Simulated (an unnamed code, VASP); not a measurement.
## Two plane-wave programs on Al5GaP6

```xyz
12
Lattice="3.8945 0.0000 0.0000 0.0000 3.8945 0.0000 0.0000 0.0000 16.5182" Properties=species:S:1:pos:R:3 pbc="T T T"
Al    1.9472    1.9472   13.7655
Al    0.0000    0.0000   11.0126
Al    1.9472    1.9472    8.2591
Al    0.0000    0.0000    5.5056
Al    1.9472    1.9472    2.7527
Ga    0.0000    0.0000    0.0000
P     1.9472    0.0000   12.3894
P     0.0000    1.9472    9.6358
P     1.9472    0.0000    6.8824
P     0.0000    1.9472    4.1288
P     1.9472    0.0000    1.3824
P     0.0000    1.9472   15.1358
```

Alike in both runs: task single point; functional r2SCAN; k mesh 8 × 8 × 2; occupations gaussian, width 0.02 eV; no spin polarisation.

|  | VASP | unnamed code |
| --- | --- | --- |
| version | VASP 6.6.1 | unnamed code |
| potentials or method | VASP PAW PBE potentials, release 64 (Al, Ga_d, P) | scalar-relativistic, plane waves, PAW |
| plane-wave cutoff (eV) | 520 | 500 |
| valence electrons in the cell | 58 | 58 |

VASP gave:

* gap on the k mesh at the Fermi level (eV): 1.93
* least direct gap on the mesh (eV): 1.94
* pressure (GPa): -1.8
* rms of the force components (eV/Å): 0.012

Question: Which values does the unnamed code return?

Answer: gap on the k mesh at the Fermi level (eV): 1.93; least direct gap on the mesh (eV): 1.94; pressure (GPa): -1.5; rms of the force components (eV/Å): 0.018.

VASP's potentials were made for PBE, not for r2SCAN. Atom by atom the forces differ by 0.006 eV/Å (rms over components). With one functional, cell and mesh, what is left measures potentials, basis and numerics.

Time and hardware:

- unnamed code: 103 s of wall time on 4 threads of an Arm Neoverse V2, started by `dft run input.yaml --threads 4 --pin off --max-ram 8192MiB --backend cpu --events-out ev --progress --plain --runs-dir out`.

Each time is that of a single run on a host shared with other jobs, which can slow it. A time includes anything else that the run computed. The unnamed code was a development build. These times show the scale of the cost.
